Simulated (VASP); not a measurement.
# SnTe (Fm-3m) in VASP: phonons with r2SCAN

Aim: the phonons of SnTe with r2SCAN.

Everything below comes from runs of VASP 6.6.1. Logs are shortened: lines on timing, memory, paths and dates and some standing lists are left out, and cuts for length are marked.

**1. The cell of the first run**

Symmetry: Fm-3m, No. 225, cubic system. Conventional cell: a = 6.371 Å, b = 6.371 Å, c = 6.371 Å, α = 90.00°, β = 90.00°, γ = 90.00°. Sn (site symmetry m-3m) has 6 Te at 3.19 Å within 4.2 Å. Within 4.2 Å of Te (site symmetry m-3m) lie 6 Sn at 3.19 Å.

**2. Phonons, r2SCAN**

The input, INCAR:

```
PREC = Accurate
ENCUT = 550
EDIFF = 1E-8
ISMEAR = 0
SIGMA = 0.05
LREAL = F
LASPH = T
NELM = 120
ALGO = Normal
ISIF = 2
LWAVE = F
LCHARG = T
METAGGA = R2SCAN
LMIXTAU = T
NBANDS = 17
IBRION = 6
NFREE = 2
POTIM = 0.015
NSW = 1
GGA_COMPAT = F
```

The input, KPOINTS:

```
Automatic mesh
0
Gamma
  8 8 8
```

The input, POSCAR:

```
SnTe
1.0
    0.0000000000      3.1856686546      3.1856686546
    3.1856686546      0.0000000000      3.1856686546
    3.1856686546      3.1856686546      0.0000000000
Sn Te
1 1
Direct
    0.5000000000      0.5000000000      0.5000000000
    0.0000000000      0.0000000000      0.0000000000
```

Potentials or basis: VASP PAW PBE potentials, release 64 (Sn_d, Te).

Command:

```console
cat potpaw_PBE.64/Sn_d/POTCAR potpaw_PBE.64/Te/POTCAR > POTCAR
mpirun -np 1 vasp_std > vasp.out
```

OUTCAR:

```text
PREC = Accurate
   ENCUT = 550
   EDIFF = 1E-8
   ISMEAR = 0
   LREAL = F
   LASPH = T
   NELM = 120
   ISIF = 2
   METAGGA = R2SCAN
   IBRION = 6
   NFREE = 2
   POTIM = 0.015
   NSW = 1

 ion  position               nearest neighbor table
   1  0.500  0.500  0.500-   2 3.19   2 3.19   2 3.19   2 3.19   2 3.19   2 3.19
   2  0.000  0.000  0.000-   1 3.19   1 3.19   1 3.19   1 3.19   1 3.19   1 3.19

  LATTYP: Found a face centered cubic cell.
 ALAT       =     6.3713373092

  Lattice vectors:

 A1 = (   0.0000000000,   3.1856686546,   3.1856686546)
 A2 = (   3.1856686546,   0.0000000000,   3.1856686546)
 A3 = (   3.1856686546,   3.1856686546,   0.0000000000)

Analysis of symmetry for initial positions (statically):
=====================================================================
 Subroutine PRICEL returns:
 Original cell was already a primitive cell.

 Routine SETGRP: Setting up the symmetry group for a
 face centered cubic supercell.

 Subroutine GETGRP returns: Found 48 space group operations
 (whereof 48 operations were pure point group operations)
 out of a pool of 48 trial point group operations.

The static configuration has the point symmetry O_h .

Analysis of symmetry for dynamics (positions and initial velocities):
=====================================================================
 Subroutine PRICEL returns:
 Original cell was already a primitive cell.

 Routine SETGRP: Setting up the symmetry group for a
 face centered cubic supercell.

 Subroutine GETGRP returns: Found 48 space group operations
 (whereof 48 operations were pure point group operations)
 out of a pool of 48 trial point group operations.

The dynamic configuration has the point symmetry O_h .

 Subroutine INISYM returns: Found 48 space group operations
 (whereof 48 operations are pure point group operations),
 and found     1 'primitive' translations

----------------------------------------------------------------------------------------

                                     Primitive cell

  volume of cell :      64.6594

  direct lattice vectors                    reciprocal lattice vectors
     0.000000000  3.185668655  3.185668655    -0.156952921  0.156952921  0.156952921
     3.185668655  0.000000000  3.185668655     0.156952921 -0.156952921  0.156952921
     3.185668655  3.185668655  0.000000000     0.156952921  0.156952921 -0.156952921

  length of vectors
     4.505215817  4.505215817  4.505215817     0.271850433  0.271850433  0.271850433

  position of ions in fractional coordinates (direct lattice)
     0.500000000  0.500000000  0.500000000
     0.000000000  0.000000000  0.000000000

  ion indices of the primitive-cell ions
   primitive index   ion index
                 1           1
                 2           2

----------------------------------------------------------------------------------------

 KPOINTS: Automatic mesh

Automatic generation of k-mesh.
 Grid dimensions read from file:
 generate k-points for:    8    8    8

 Generating k-lattice:

  Cartesian coordinates                     Fractional coordinates (reciprocal lattice)
    -0.019619115  0.019619115  0.019619115     0.125000000  0.000000000  0.000000000
     0.019619115 -0.019619115  0.019619115     0.000000000  0.125000000  0.000000000
     0.019619115  0.019619115 -0.019619115     0.000000000  0.000000000  0.125000000

  Length of vectors
     0.033981304  0.033981304  0.033981304
[... 52 lines left out ...]
   ENCUT  =  550.0 eV  40.42 Ry    6.36 a.u.   8.61  8.61  8.61*2*pi/ulx,y,z
   NELM   =    120;   NELMIN=  2; NELMDL= -5     # of ELM steps
   EDIFF  = 0.1E-07   stopping-criterion for ELM
   LREAL  =      F    real-space projection
   EDIFFG = 0.1E-06   stopping-criterion for IOM
   NSW    =     61    number of steps for IOM
   IBRION =      6    ionic relax: 0-MD 1-quasi-New 2-CG
   NFREE  =      2    steps in history (QN), initial steepest desc. (CG)
   ISIF   =      2    stress and relaxation
   ISYM   =      2    0-nonsym 1-usesym 2-fastsym
   POTIM  = 0.0150    time-step for ionic-motion
   TEBEG  =    0.0;   TEEND  =   0.0 temperature during run
   PSTRESS=    0.0 pullay stress
   NELECT =      20.0000    total number of electrons
   NUPDOWN=      -1.0000    fix difference up-down
   EMIN   =  10.00;   EMAX   =-10.00  energy-range for DOS
   EFERMI =   0.00;   METHOD = LEGACY
   ISMEAR =     0;   SIGMA  =   0.05  broadening in eV -4-tet -1-fermi 0-gaus
   EFERMI_NEDOS =   21; number of points for ismear=-14 and -15
   IALGO  =     38    algorithm
   IMIX   =      4    mixing-type and parameters
     AMIX     =   0.40;   BMIX     =  1.00
     AMIX_MAG =   1.60;   BMIX_MAG =  1.00
  volume/ion in A,a.u.               =      32.33       218.17
  Fermi-wavevector in a.u.,A,eV,Ry     =   1.107153  2.092215 16.677849  1.225787
  Thomas-Fermi vector in A             =   2.243663
   LORBIT       =      0    0 simple, 1 ext, 2 COOP (PROOUT), +10 PAW based schemes
   METAGGA = R2SCAN    functional components
   LHFCALC =     F    Hartree Fock is set to
   AEXX    =    0.0000 exact exchange contribution
   IVDW    =     0    specifies the selected vdW correction
   LEPSILON=     F    determine dielectric tensor
   LRPA    =     F    only Hartree local field effects (RPA)
 finite differences with symmetry
 non-spin polarized calculation
 Gauss-broadening in eV      SIGMA  =   0.05
  energy-cutoff  :      550.00
  volume of cell :       64.66
 maximum number of plane-waves:      1924
 NGX is ok and might be reduce to    36

--------------------------------------- Ionic step        1  -------------------------------------------

 number of electron      20.0000002 magnetization

 Free energy of the ion-electron system (eV)
  ---------------------------------------------------
  ext. energy  EPLUGINS =         0.00000000
  ---------------------------------------------------
  free energy    TOTEN  =       -50.68669769 eV

  energy without entropy =      -50.68662359  energy(sigma->0) =      -50.68666064

------------------------ aborting loop because EDIFF is reached ----------------------------------------

  FORCE on cell =-STRESS in cart. coord.  units (eV):
  Direction    XX          YY          ZZ          XY          YZ          ZX
  --------------------------------------------------------------------------------------
  -------------------------------------------------------------------------------------
  Total        0.0213737      0.0213737      0.0213737      0.0000000     -0.0000000      0.0000000
  in kB        0.5296118      0.5296118      0.5296118      0.0000000     -0.0000000      0.0000000
  external PRESSURE =       0.5296118 kB  Pullay stress =       0.0000000 kB
[... 131 lines left out ...]
--------------------------------------- Ionic step        5  -------------------------------------------

 number of electron      20.0000002 magnetization

 Free energy of the ion-electron system (eV)
  ---------------------------------------------------
  ext. energy  EPLUGINS =         0.00000000
  ---------------------------------------------------
  free energy    TOTEN  =       -50.68679171 eV

  energy without entropy =      -50.68672770  energy(sigma->0) =      -50.68675970

 E-fermi :   6.6753     XC(G=0):  -9.9088

 val. band max:        6.6058050940   @ k =   0.5000   0.0000   0.0000
 cond. band min:       6.7447084419   @ k =   0.5000   0.0000   0.0000
 fundamental gap:      0.1389033479
 Fermi energy:         6.6752567686

 k-point     1 :       0.0000    0.0000    0.0000
  band No.  band energies     occupation
      1     -16.1433      2.00000
      2     -16.1432      2.00000
      3     -16.1346      2.00000
      4     -16.1345      2.00000
      5     -16.1345      2.00000
      6      -6.6403      2.00000
[... 457 lines left out ...]
      4     -16.1300      2.00000
      5     -16.1271      2.00000
      6      -5.1822      2.00000
[... 9 lines left out ...]
     16      16.2948      0.00000
     17      16.5405      0.00000

 [... further k-points ...]

------------------------ aborting loop because EDIFF is reached ----------------------------------------

  FORCE on cell =-STRESS in cart. coord.  units (eV):
  Direction    XX          YY          ZZ          XY          YZ          ZX
  --------------------------------------------------------------------------------------
  -------------------------------------------------------------------------------------
  Total        0.0229970      0.0216852      0.0216852      0.0000000      0.0000000      0.0000000
  in kB        0.5698367      0.5373322      0.5373322      0.0000000      0.0000000      0.0000000
  external PRESSURE =       0.5481670 kB  Pullay stress =       0.0000000 kB
[... 17 lines left out ...]
  FREE ENERGIE OF THE ION-ELECTRON SYSTEM (eV)
  ---------------------------------------------------
  free  energy   TOTEN  =       -50.6867917110 eV

  energy  without entropy=      -50.6867276960  energy(sigma->0) =      -50.68675970

 INTERNAL STRAIN TENSORS FROM DISPLACED ATOMS
 ============================================

 INTERNAL STRAIN TENSOR FOR ION    1 for displacements in x,y,z  (eV/Angst):
          X           Y           Z          XY          YZ          ZX
  --------------------------------------------------------------------------------
  x     0.00000     0.00000     0.00000     0.00000     0.00000     0.00000
  y     0.00000     0.00000     0.00000     0.00000     0.00000     0.00000
  z     0.00000     0.00000     0.00000     0.00000     0.00000     0.00000

 INTERNAL STRAIN TENSOR FOR ION    2 for displacements in x,y,z  (eV/Angst):
          X           Y           Z          XY          YZ          ZX
  --------------------------------------------------------------------------------
  x     0.00000     0.00000     0.00000     0.00000     0.00000     0.00000
  y     0.00000     0.00000     0.00000     0.00000     0.00000     0.00000
  z     0.00000     0.00000     0.00000     0.00000     0.00000     0.00000

 Eigenvectors and eigenvalues of the dynamical matrix
 ----------------------------------------------------

   1 f  =    0.002321 THz     0.014586 2PiTHz    0.077434 cm-1     0.009601 meV
             X         Y         Z           dx          dy          dz
      3.185669  3.185669  3.185669     0.000000   -0.695150    0.000000
      0.000000  0.000000  0.000000     0.000000   -0.718864    0.000000
[... 21 lines left out ...]
   6 f/i=    1.811748 THz    11.383549 2PiTHz   60.433409 cm-1     7.492784 meV
             X         Y         Z           dx          dy          dz
      3.185669  3.185669  3.185669    -0.718864    0.000000    0.000000
      0.000000  0.000000  0.000000     0.695150    0.000000    0.000000

 ELASTIC MODULI CONTR FROM IONIC RELAXATION (kBar)
 Direction    XX          YY          ZZ          XY          YZ          ZX
 --------------------------------------------------------------------------------
 XX           0.0000      0.0000      0.0000      0.0000      0.0000      0.0000
 YY           0.0000      0.0000      0.0000      0.0000      0.0000      0.0000
 ZZ           0.0000      0.0000      0.0000      0.0000      0.0000      0.0000
 XY           0.0000      0.0000      0.0000      0.0000      0.0000      0.0000
 YZ           0.0000      0.0000      0.0000      0.0000      0.0000      0.0000
 ZX           0.0000      0.0000      0.0000      0.0000      0.0000      0.0000
 --------------------------------------------------------------------------------
```

Run time: 13 min. Hardware: 1 thread of AMD EPYC 9R45 (Zen 5), shared host; peak memory 0.27 GiB.

What came out:

- Highest phonon frequency at Γ, LO-TO splitting left out: 0 cm⁻¹
- Most unstable mode: 60i cm⁻¹

Phonon frequencies in cm⁻¹ (negative: imaginary):
```tsv
q point	frequencies
(0.000, 0.000, 0.000)	-60 -60 -60 0 0 0
```

Caveat: some modes are imaginary; the PAW data sets were made with another functional, which shifts forces and pressure a little; spin-orbit coupling is left out, which moves the levels of the heavy elements.
